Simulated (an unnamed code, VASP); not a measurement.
**Se in VASP and in the unnamed code**

INCAR

```
PREC     = Accurate       # precision mode
ENCUT    = 520            # plane-wave cutoff, eV
EDIFF    = 1E-7           # SCF threshold, eV
ISMEAR   = 0              # smearing method
SIGMA    = 0.1            # smearing width, eV
LREAL    = F              # projectors in reciprocal space
LASPH    = T              # aspherical terms in the spheres
NELM     = 60             # most SCF steps
ALGO     = Normal         # electronic algorithm
ISIF     = 2              # what is computed and relaxed
LWAVE    = F              # write WAVECAR
LCHARG   = F              # write CHGCAR
GGA      = PE             # functional
NBANDS   = 13             # bands
```

The input KPOINTS:

```
regular mesh
0
Gamma
  4 4 6
```

Contents of POSCAR:

```
Se
1.0
    4.0626829500      0.0000000000      0.0000000000
    0.0000000000      4.0626829500      0.0000000000
    0.0000000000      0.0000000000      3.7058759300
Se
2
Direct
    0.0000000000      0.5000000000      0.7932315200
    0.5000000000      0.0000000000      0.2067684800
```

Input for the unnamed code:

```yaml
crystal:
  lattice:
    - [4.06268295, 0.0, 0.0]
    - [0.0, 4.06268295, 0.0]
    - [0.0, 0.0, 3.70587593]
  atoms:
    - { symbol: Se, position: [0.0, 0.5, 0.79323152] }
    - { symbol: Se, position: [0.5, 0.0, 0.20676848] }
basis:
  ecutwfc: 420
kpoints:
  mp_grid: { grid: [4, 4, 6] }
hamiltonian:
  xc: pbe
scf:
  occupations: { method: gaussian, width: 0.1 }
  lower_state_search: "off"
output:
  forces: true
  stress: true
  eigenvalues: true
```

Alike in both runs: task single point; functional PBE; k mesh 4 × 4 × 6; occupations gaussian, width 0.1 eV; no spin polarisation.

|  | VASP | unnamed code |
| --- | --- | --- |
| version | VASP 6.6.1 | unnamed code |
| potentials or method | VASP PAW PBE potentials, release 64 (Se) | scalar-relativistic, plane waves, PAW |
| plane-wave cutoff (eV) | 520 | 420 |
| valence electrons in the cell | 12 | 32 |

```tsv
	VASP	unnamed code	unnamed code less VASP
gap on the k mesh at the Fermi level (eV)	none	none	-
pressure (GPa)	-10.3	-10.3	+0.01
traceless stress, the component that is largest in VASP (GPa)	2.73	2.73	-0.002
rms of the force components (eV/Å)	0.513	0.513	-0.0003
```

Atom by atom the forces differ by 0.000 eV/Å (rms over components). A gap of «none» marks a metal or a gap that the smearing closes. VASP's potentials hold 12 valence electrons a cell and the unnamed code's 32, so a difference there can come from the potentials and not from the codes.

The k mesh is coarse, so the values compare programs but aren't converged.

Cost of the runs:

|  | VASP | unnamed code |
| --- | --- | --- |
| wall time | not given | 3.8 s |
| run on | 1 core | 1 thread |
| processor | Intel Xeon 6975P-C (Granite Rapids) | Intel Xeon at 2.5 GHz (Skylake/Cascade Lake) |
| launch command | `mpirun -np 1 vasp_std > vasp.out` | `dft run input.yaml --threads 1 --pin off --max-ram 2560MiB --backend cpu --events-out ev --progress --plain --runs-dir out` |

Each time is that of a single run on a host shared with other jobs, which can slow it. A run may also have computed things that aren't shown. The unnamed code was a development build. These times show the scale of the cost.
